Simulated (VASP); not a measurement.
Crystal: Al6O.

```
Al O
1.0
     5.27285    0.00000    0.00000
    -2.63643    4.56642    0.00000
     0.00000    0.00000    4.87199
Al O
6 1
Direct
  0.33300 0.00000 0.25000
  0.00000 0.33300 0.25000
  0.66700 0.66700 0.25000
  0.00000 0.66700 0.75000
  0.66700 0.00000 0.75000
  0.33300 0.33300 0.75000
  0.00000 0.00000 0.00000
```

The cell was generated, and may not be a known phase.

```yaml
Program: VASP 6.6.1
Task: relaxation of cell and atoms
Functional: PBE
Potentials_or_basis: VASP PAW PBE potentials, release 64 (Al, O)
Cutoff: 600 eV
k_mesh: 4 × 4 × 3
Occupations: gaussian, width 0.2 eV
Spin: no spin polarisation
```

At the start: pressure -6.6 GPa; volume 16.76 Å³/atom.

Problem. Where does the relaxation end?

Solution. Over 4 steps the energy falls by 83.1 meV/atom and the volume is 14.85 Å³/atom (-11.4 %); space group P-31m (No. 162, to 0.1 Å) before and after.

Step by step:
```tsv
step	energy change (eV)	largest force (eV/Å)	pressure (GPa)	volume (Å³)
1	0.0000	0.8799	-6.63	117.31
2	-0.4985	0.6099	-0.65	105.91
3	-0.5253	0.4964	1.63	102.96
4	-0.5817	0.0251	0.39	103.94
```

Final structure:
```xyz
7
Lattice="5.1043 0.0000 0.0000 -2.5521 4.4204 0.0000 0.0000 0.0000 4.6067" Properties=species:S:1:pos:R:3 pbc="T T T"
Al    1.7603    0.0000    1.2084
Al    4.2241    1.5244    1.2084
Al    1.6720    2.8960    1.2084
Al   -1.6720    2.8960    3.3983
Al    0.7919    4.4204    3.3983
Al    0.8801    1.5244    3.3983
O     0.0000    0.0000    4.6067
```

Caveat: the k points lie up to 0.45 Å⁻¹ apart in the final cell, too coarse for converged energies and pressures of a metal.

Cost: the PBE cell relaxation behind this (7 atoms in its input) took 55 s (wall time) on one MPI rank of Intel Xeon 8481C. The command was `mpirun -np 1 vasp_std > vasp.out`. The host was shared, so the time is rough.
